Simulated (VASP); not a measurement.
# CoSn3 (Fm-3m) in VASP: notebook

CoSn3 is run at these levels: PBE; tasks: single point.

Everything below comes from runs of VASP 6.6.1. Logs are shortened: lines on timing, memory, paths and dates and some standing lists are left out, and cuts for length are marked.

## (1) The cell of the first run

It takes space group Fm-3m (No. 225, cubic). The conventional cell has a = 7.098 Å, b = 7.098 Å, c = 7.098 Å, α = 90.00°, β = 90.00°, γ = 90.00°. Sn (site symmetry -43m) has 10 Sn at 3.07 to 3.55 Å and 4 Co at 3.07 Å within 4.0 Å. Sn (site symmetry m-3m) has 8 Sn at 3.07 Å and 6 Co at 3.55 Å within 4.0 Å. Co (site symmetry m-3m) has 14 Sn at 3.07 to 3.55 Å within 4.0 Å.

## (2) Single point, PBE, collinear spin, ferromagnetic start

INCAR reads:

```
PREC = Accurate ; ENCUT = 520
EDIFF = 1E-6 ; ISMEAR = 0
SIGMA = 0.1 ; LREAL = F
LASPH = T ; NELM = 150
ALGO = Fast ; ISIF = 2
LWAVE = F ; LCHARG = F
ISPIN = 2 ; MAGMOM = 0 0 0 1.44
LORBIT = 11 ; LMAXMIX = 4
GGA = PE ; NBANDS = 38
```

KPOINTS reads:

```
Automatic mesh
0
Gamma
  10 10 10
```

POSCAR reads:

```
CoSn3
1.0
    0.0000000000      3.5491965900      3.5491965900
    3.5491965900      0.0000000000      3.5491965900
    3.5491965900      3.5491965900      0.0000000000
Sn Co
3 1
Direct
    0.2500000000      0.2500000000      0.2500000000
    0.7500000000      0.7500000000      0.7500000000
    0.5000000000      0.5000000000      0.5000000000
    0.0000000000      0.0000000000      0.0000000000
```

Potentials or basis: VASP PAW PBE potentials, release 64 (Sn_d, Co).

The run is started by

```sh
cat potpaw_PBE.64/Sn_d/POTCAR potpaw_PBE.64/Co/POTCAR > POTCAR
mpirun -np 1 vasp_std > vasp.out
```

OUTCAR:

```text
PREC = Accurate
   ENCUT = 520
   EDIFF = 1E-6
   ISMEAR = 0
   LREAL = F
   LASPH = T
   NELM = 150
   ISIF = 2
   ISPIN = 2
   LORBIT = 11
   GGA = PE

 ion  position               nearest neighbor table
   1  0.250  0.250  0.250-   4 3.07   4 3.07   4 3.07   3 3.07   3 3.07   3 3.07   4 3.07   3 3.07
                             2 3.55   2 3.55   2 3.55   2 3.55   2 3.55   2 3.55
   2  0.750  0.750  0.750-   3 3.07   3 3.07   3 3.07   4 3.07   4 3.07   4 3.07   4 3.07   3 3.07
                             1 3.55   1 3.55   1 3.55   1 3.55   1 3.55   1 3.55
   3  0.500  0.500  0.500-   1 3.07   1 3.07   1 3.07   2 3.07   2 3.07   2 3.07   2 3.07   1 3.07

   4  0.000  0.000  0.000-   2 3.07   2 3.07   2 3.07   1 3.07   1 3.07   1 3.07   2 3.07   1 3.07

  LATTYP: Found a face centered cubic cell.
 ALAT       =     7.0983931800

  Lattice vectors:

 A1 = (   0.0000000000,   3.5491965900,   3.5491965900)
 A2 = (   3.5491965900,   0.0000000000,   3.5491965900)
 A3 = (   3.5491965900,   3.5491965900,   0.0000000000)

Analysis of symmetry for initial positions (statically):
=====================================================================
 Subroutine PRICEL returns:
 Original cell was already a primitive cell.

 Routine SETGRP: Setting up the symmetry group for a
 face centered cubic supercell.

 Subroutine GETGRP returns: Found 48 space group operations
 (whereof 48 operations were pure point group operations)
 out of a pool of 48 trial point group operations.

The static configuration has the point symmetry O_h .

Analysis of symmetry for dynamics (positions and initial velocities):
=====================================================================
 Subroutine PRICEL returns:
 Original cell was already a primitive cell.

 Routine SETGRP: Setting up the symmetry group for a
 face centered cubic supercell.

 Subroutine GETGRP returns: Found 48 space group operations
 (whereof 48 operations were pure point group operations)
 out of a pool of 48 trial point group operations.

The dynamic configuration has the point symmetry O_h .

Analysis of structural, dynamic, and magnetic symmetry:
=====================================================================
 Subroutine PRICEL returns:
 Original cell was already a primitive cell.

 Routine SETGRP: Setting up the symmetry group for a
 face centered cubic supercell.

 Subroutine GETGRP returns: Found 48 space group operations
 (whereof 48 operations were pure point group operations)
 out of a pool of 48 trial point group operations.

The overall configuration has the point symmetry O_h .

 Subroutine INISYM returns: Found 48 space group operations
 (whereof 48 operations are pure point group operations),
 and found     1 'primitive' translations

----------------------------------------------------------------------------------------

                                     Primitive cell

  volume of cell :      89.4170

  direct lattice vectors                    reciprocal lattice vectors
     0.000000000  3.549196590  3.549196590    -0.140876953  0.140876953  0.140876953
     3.549196590  0.000000000  3.549196590     0.140876953 -0.140876953  0.140876953
     3.549196590  3.549196590  0.000000000     0.140876953  0.140876953 -0.140876953

  length of vectors
     5.019321953  5.019321953  5.019321953     0.244006040  0.244006040  0.244006040

  position of ions in fractional coordinates (direct lattice)
     0.250000000  0.250000000  0.250000000
     0.750000000  0.750000000  0.750000000
     0.500000000  0.500000000  0.500000000
     0.000000000  0.000000000  0.000000000

  ion indices of the primitive-cell ions
   primitive index   ion index
                 1           1
                 2           2
                 3           3
                 4           4

----------------------------------------------------------------------------------------

 KPOINTS: Automatic mesh

Automatic generation of k-mesh.
 Grid dimensions read from file:
 generate k-points for:   10   10   10

 Generating k-lattice:

  Cartesian coordinates                     Fractional coordinates (reciprocal lattice)
    -0.014087695  0.014087695  0.014087695     0.100000000  0.000000000  0.000000000
     0.014087695 -0.014087695  0.014087695     0.000000000  0.100000000  0.000000000
     0.014087695  0.014087695 -0.014087695     0.000000000  0.000000000  0.100000000

  Length of vectors
     0.024400604  0.024400604  0.024400604

  Shift w.r.t. Gamma in fractional coordinates (k-lattice)
     0.000000000  0.000000000  0.000000000

 Subroutine IBZKPT returns following result:
 ===========================================

 Found     47 irreducible k-points:

 Following reciprocal coordinates:
            Coordinates               Weight
  0.000000  0.000000  0.000000      1.000000
  0.100000  0.000000  0.000000      8.000000
  0.200000  0.000000  0.000000      8.000000
  0.300000  0.000000  0.000000      8.000000
  0.400000  0.000000  0.000000      8.000000
  0.500000  0.000000  0.000000      4.000000
[... 16 lines left out ...]
  0.300000  0.300000  0.000000      6.000000
  0.400000  0.300000  0.000000     24.000000
 [... further k-points ...]
   k-points           NKPTS =     47   k-points in BZ     NKDIM =     47   number of bands    NBANDS=     38
   number of dos      NEDOS =    301   number of ions     NIONS =      4
   total plane-waves  NPLWV =  64000
   dimension x,y,z NGX =    40 NGY =   40 NGZ =   40
   dimension x,y,z NGXF=    80 NGYF=   80 NGZF=   80
   ions per type =               3   1
   NGX,Y,Z   is equivalent  to a cutoff of  13.25, 13.25, 13.25 a.u.
   NGXF,Y,Z  is equivalent  to a cutoff of  26.50, 26.50, 26.50 a.u.
 SYSTEM =  unknown system
   PREC   = accura    normal or accurate (medium, high low for compatibility)
   ISTART =      0    job   : 0-new  1-cont  2-samecut
   ICHARG =      2    charge: 1-file 2-atom 10-const
   ISPIN  =      2    spin polarized calculation?
   LNONCOLLINEAR =      F non collinear calculations
   LSORBIT =      F    spin-orbit coupling
   LASPH  =      T    aspherical Exc in radial PAW
   ENCUT  =  520.0 eV  38.22 Ry    6.18 a.u.   9.33  9.33  9.33*2*pi/ulx,y,z
   NELM   =    150;   NELMIN=  2; NELMDL= -5     # of ELM steps
   EDIFF  = 0.1E-05   stopping-criterion for ELM
   LREAL  =      F    real-space projection
   EDIFFG = 0.1E-04   stopping-criterion for IOM
   NSW    =      0    number of steps for IOM
   IBRION =     -1    ionic relax: 0-MD 1-quasi-New 2-CG
   NFREE  =      0    steps in history (QN), initial steepest desc. (CG)
   ISIF   =      2    stress and relaxation
   ISYM   =      2    0-nonsym 1-usesym 2-fastsym
   POTIM  = 0.5000    time-step for ionic-motion
   TEBEG  =    0.0;   TEEND  =   0.0 temperature during run
   PSTRESS=    0.0 pullay stress
   NELECT =      51.0000    total number of electrons
   NUPDOWN=      -1.0000    fix difference up-down
   EMIN   =  10.00;   EMAX   =-10.00  energy-range for DOS
   EFERMI =   0.00;   METHOD = LEGACY
   ISMEAR =     0;   SIGMA  =   0.10  broadening in eV -4-tet -1-fermi 0-gaus
   EFERMI_NEDOS =   21; number of points for ismear=-14 and -15
   IALGO  =     68    algorithm
   IMIX   =      4    mixing-type and parameters
     AMIX     =   0.40;   BMIX     =  1.00
     AMIX_MAG =   1.60;   BMIX_MAG =  1.00
  volume/ion in A,a.u.               =      22.35       150.85
  Fermi-wavevector in a.u.,A,eV,Ry     =   1.357661  2.565608 25.078867  1.843245
  Thomas-Fermi vector in A             =   2.484561
   LORBIT       =     11    0 simple, 1 ext, 2 COOP (PROOUT), +10 PAW based schemes
   GGA     = PE    functional components
   LHFCALC =     F    Hartree Fock is set to
   AEXX    =    0.0000 exact exchange contribution
   IVDW    =     0    specifies the selected vdW correction
   LEPSILON=     F    determine dielectric tensor
   LRPA    =     F    only Hartree local field effects (RPA)
 spin polarized calculation
 RMM-DIIS sequential band-by-band and
 Gauss-broadening in eV      SIGMA  =   0.10
  energy-cutoff  :      520.00
  volume of cell :       89.42
 maximum number of plane-waves:      2450
 NGX is ok and might be reduce to    40
   NGX = 19   NGY = 19   NGZ = 19

 number of electron      51.0000014 magnetization       0.9512412

 Free energy of the ion-electron system (eV)
  ---------------------------------------------------
  ext. energy  EPLUGINS =         0.00000000
  ---------------------------------------------------
  free energy    TOTEN  =       -16.78875362 eV

  energy without entropy =      -16.77319289  energy(sigma->0) =      -16.78097326

 E-fermi :   8.6882     XC(G=0): -10.9348

 val. band max:        8.6760681002   @ k =   0.4000   0.3000   0.1000
 cond. band min:       8.6948139062   @ k =  -0.2000   0.3000   0.1000
 fundamental gap:      0.0187458060
 Fermi energy:         8.6882423464

 spin component 1

 k-point     1 :       0.0000    0.0000    0.0000
  band No.  band energies     occupation
      1     -12.9589      1.00000
      2     -12.9589      1.00000
      3     -12.9589      1.00000
      4     -12.9296      1.00000
      5     -12.9296      1.00000
      6     -12.7446      1.00000
[... 29 lines left out ...]
     36      20.7034      0.00000
     37      20.7035      0.00000

 k-point     2 :       0.1000    0.0000    0.0000
  band No.  band energies     occupation
      1     -12.9616      1.00000
      2     -12.9616      1.00000
      3     -12.9598      1.00000
      4     -12.9259      1.00000
      5     -12.9259      1.00000
      6     -12.7421      1.00000
[... 29 lines left out ...]
     36      19.7112      0.00000
     37      20.2303      0.00000
[... 838 lines left out ...]
     36      16.5893      0.00000
     37      16.6453      0.00000

 k-point    24 :       0.4000    0.3000    0.0000
  band No.  band energies     occupation
      1     -12.9899      1.00000
      2     -12.9881      1.00000
      3     -12.9412      1.00000
      4     -12.8998      1.00000
      5     -12.8804      1.00000
      6     -12.7430      1.00000
[... 29 lines left out ...]
     36      16.0206      0.00000
     37      17.0079      0.00000

 [... further k-points ...]

 spin component 2

 k-point     1 :       0.0000    0.0000    0.0000
  band No.  band energies     occupation
      1     -12.9607      1.00000
      2     -12.9607      1.00000
      3     -12.9607      1.00000
      4     -12.9355      1.00000
      5     -12.9355      1.00000
      6     -12.7518      1.00000
[... 29 lines left out ...]
     36      20.7325      0.00000
     37      20.7329      0.00000

 k-point     2 :       0.1000    0.0000    0.0000
  band No.  band energies     occupation
      1     -12.9634      1.00000
      2     -12.9634      1.00000
      3     -12.9617      1.00000
      4     -12.9318      1.00000
      5     -12.9318      1.00000
      6     -12.7492      1.00000
[... 29 lines left out ...]
     36      19.7340      0.00000
     37      20.2388      0.00000
[... 838 lines left out ...]
     36      16.5911      0.00000
     37      16.6336      0.00000

 k-point    24 :       0.4000    0.3000    0.0000
  band No.  band energies     occupation
      1     -12.9923      1.00000
      2     -12.9904      1.00000
      3     -12.9431      1.00000
      4     -12.9054      1.00000
      5     -12.8857      1.00000
      6     -12.7498      1.00000
[... 29 lines left out ...]
     36      16.0361      0.00000
     37      17.0061      0.00000

 [... further k-points ...]

 [bands above 37 left out]

------------------------ aborting loop because EDIFF is reached ----------------------------------------

  FORCE on cell =-STRESS in cart. coord.  units (eV):
  Direction    XX          YY          ZZ          XY          YZ          ZX
  --------------------------------------------------------------------------------------
  -------------------------------------------------------------------------------------
  Total       -0.0451913     -0.0451913     -0.0451913      0.0000000      0.0000000     -0.0000000
  in kB       -0.8097393     -0.8097393     -0.8097393      0.0000000      0.0000000     -0.0000000
  external PRESSURE =      -0.8097393 kB  Pullay stress =       0.0000000 kB

 VOLUME and BASIS-vectors are now :
 -----------------------------------------------------------------------------
  energy-cutoff  :      520.00
  volume of cell :       89.42
      direct lattice vectors                 reciprocal lattice vectors
     0.000000000  3.549196590  3.549196590    -0.140876953  0.140876953  0.140876953
     3.549196590  0.000000000  3.549196590     0.140876953 -0.140876953  0.140876953
     3.549196590  3.549196590  0.000000000     0.140876953  0.140876953 -0.140876953

 POSITION                                       TOTAL-FORCE (eV/Angst)
 -----------------------------------------------------------------------------------
      1.77460      1.77460      1.77460        -0.000000     -0.000000      0.000000
      5.32379      5.32379      5.32379         0.000000      0.000000     -0.000000
      3.54920      3.54920      3.54920        -0.000000      0.000000      0.000000
      0.00000      0.00000      0.00000        -0.000000      0.000000      0.000000
 -----------------------------------------------------------------------------------
    total drift:                               -0.000000     -0.000000      0.000000

  FREE ENERGIE OF THE ION-ELECTRON SYSTEM (eV)
  ---------------------------------------------------
  free  energy   TOTEN  =       -16.7887536220 eV

  energy  without entropy=      -16.7731928899  energy(sigma->0) =      -16.78097326

 total charge

# of ion       s       p       d       tot
------------------------------------------
    1        1.259   0.949   9.997  12.205
    2        1.259   0.949   9.997  12.205
    3        1.300   0.946  10.009  12.255
    4        0.321   0.188   7.338   7.846
--------------------------------------------------
tot          4.138   3.032  37.341  44.512

 magnetization (x)

# of ion       s       p       d       tot
------------------------------------------
    1        0.013  -0.049  -0.006  -0.041
    2        0.013  -0.049  -0.006  -0.041
    3       -0.011   0.015  -0.007  -0.003
    4        0.000  -0.006   1.213   1.207
--------------------------------------------------
tot          0.016  -0.089   1.195   1.122
```

Run time: 7.4 min. Hardware: 1 thread of Intel Xeon (Emerald Rapids), shared host; peak memory 0.44 GiB.

Results:

| Item | Value |
| --- | --- |
| Free energy | -16.7888 eV |
| Pressure | -0.1 GPa |
| Net moment | 0.95 μB per cell |
| Site moments | Sn -0.04, -0.00 (each value once); Co +1.21 μB |
| Valence electrons inside the program's atomic spheres | Sn 12.21, 12.26 (each value once); Co 7.85 |

Levels at points of the mesh, in eV from the Fermi level:
Spin up:
```
           k point  band 23  band 24  band 25  band 26  band 27  band 28  band 29  band 30
(0.00, 0.00, 0.00)    -1.38    -0.91    -0.91    -0.91     0.38     0.38     0.38     1.79
(0.50, 0.00, 0.00)    -1.45    -0.90    -0.90    -0.39    -0.39    -0.37     3.32     3.72
(0.50, 0.50, 0.00)    -1.52    -1.30    -1.08    -0.89     3.95     3.95     4.00     4.84
```
Spin down:
| k point | band 22 | band 23 | band 24 | band 25 | band 26 | band 27 | band 28 | band 29 |
| --- | --- | --- | --- | --- | --- | --- | --- | --- |
| (0.00, 0.00, 0.00) | -0.93 | -0.93 | -0.93 | -0.45 | -0.45 | 1.18 | 1.18 | 1.18 |
| (0.50, 0.00, 0.00) | -0.99 | -0.99 | -0.42 | -0.42 | 0.52 | 0.53 | 0.53 | 3.25 |
| (0.50, 0.50, 0.00) | -0.43 | -0.43 | -0.33 | -0.07 | 0.32 | 3.97 | 4.01 | 4.01 |

Caveat: spin-orbit coupling is left out, which moves the levels of the heavy elements.

## (3) Single point, PBE, collinear spin, ferromagnetic start

INCAR reads:

```
  PREC = Accurate
  ENCUT = 520
  EDIFF = 1E-7
  ISMEAR = 0
  SIGMA = 0.1
  LREAL = F
  LASPH = T
  NELM = 150
  ALGO = Normal
  ISIF = 2
  LWAVE = F
  LCHARG = F
  ISPIN = 2
  MAGMOM = 0 0 0 3.5
  LORBIT = 11
  LMAXMIX = 4
  GGA = PE
  NBANDS = 38
```

KPOINTS is that of step 2.

POSCAR is that of step 2.

Potentials or basis: VASP PAW PBE potentials, release 64 (Sn_d, Co).

The run is started by

```sh
cat potpaw_PBE.64/Sn_d/POTCAR potpaw_PBE.64/Co/POTCAR > POTCAR
mpirun -np 1 vasp_std > vasp.out
```

Wall time 9.6 min (1 thread of Intel Xeon 8481C, shared host); peak memory 0.44 GiB.

The run converged. Its results:

```
Free energy                                           : -16.7888 eV
Pressure                                              : 0.0 GPa
Net moment                                            : 0.95 μB per cell
Site moments                                          : Sn -0.04, -0.00 (each value once); Co +1.21 μB
Valence electrons inside the program's atomic spheres : Sn 12.21, 12.26 (each value once); Co 7.85
```

Levels at points of the mesh, in eV from the Fermi level:
Spin up:
| k point | band 22 | band 23 | band 24 | band 25 | band 26 | band 27 | band 28 | band 29 | band 30 | band 31 |
| --- | --- | --- | --- | --- | --- | --- | --- | --- | --- | --- |
| (0.00, 0.00, 0.00) | -1.38 | -1.38 | -0.91 | -0.91 | -0.91 | 0.38 | 0.38 | 0.38 | 1.79 | 1.79 |
| (0.50, 0.00, 0.00) | -1.45 | -1.45 | -0.90 | -0.90 | -0.39 | -0.39 | -0.37 | 3.32 | 3.72 | 4.94 |
| (0.50, 0.50, 0.00) | -1.52 | -1.52 | -1.30 | -1.08 | -0.89 | 3.95 | 3.95 | 4.00 | 4.84 | 4.84 |
Spin down:
| k point | band 22 | band 23 | band 24 | band 25 | band 26 | band 27 | band 28 | band 29 |
| --- | --- | --- | --- | --- | --- | --- | --- | --- |
| (0.00, 0.00, 0.00) | -0.93 | -0.93 | -0.93 | -0.45 | -0.45 | 1.18 | 1.18 | 1.18 |
| (0.50, 0.00, 0.00) | -0.99 | -0.99 | -0.42 | -0.42 | 0.52 | 0.53 | 0.53 | 3.25 |
| (0.50, 0.50, 0.00) | -0.43 | -0.43 | -0.33 | -0.07 | 0.32 | 3.97 | 4.01 | 4.01 |

Caveat: spin-orbit coupling is left out, which moves the levels of the heavy elements.
